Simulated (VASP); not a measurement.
A run of VASP 6.6.1 is set up as follows.

File INCAR:

```
SYSTEM = Cr
  ALGO = Normal
  EDIFF = 1E-6
  ENCUT = 500
  GGA_COMPAT = .FALSE.
  ISIF = 2
  ISMEAR = -1
  LASPH = .TRUE.
  LCHARG = .FALSE.
  LREAL = .FALSE.
  LWAVE = .FALSE.
  NBANDS = 12
  NELM = 120
  PREC = Accurate
  SIGMA = 0.1
```

KPOINTS

```
k-points
0
G
  16 16 16
  0 0 0
```

Contents of POSCAR:

```
Cr
1.0
   -1.3942485114      1.3942485114      1.3942485114
    1.3942485114     -1.3942485114      1.3942485114
    1.3942485114      1.3942485114     -1.3942485114
Cr
1
Direct
    0.0000000000      0.0000000000      0.0000000000
```

Potentials or basis: VASP PAW LDA potentials, release 64 (Cr_pv).

The run is started by

```console
$ cat potpaw_LDA.64/Cr_pv/POTCAR > POTCAR
$ mpirun -np 1 vasp_std > vasp.out
```

Question: Predict the pressure.

Answer: 0.0 GPa.

Question: What does it give for the band gap on the k mesh?

Answer: Zero (band 6 reaches 14.43 eV, above the bottom of band 7 at 10.73 eV).

Caveat: the run has no spin polarisation. Spin polarisation is off, so any magnetic state and its effect on volume and gap are missing.

Timing: the LDA single point behind this took 26 s on one MPI rank of Intel Xeon 8259CL. The host was shared, so the time is rough.
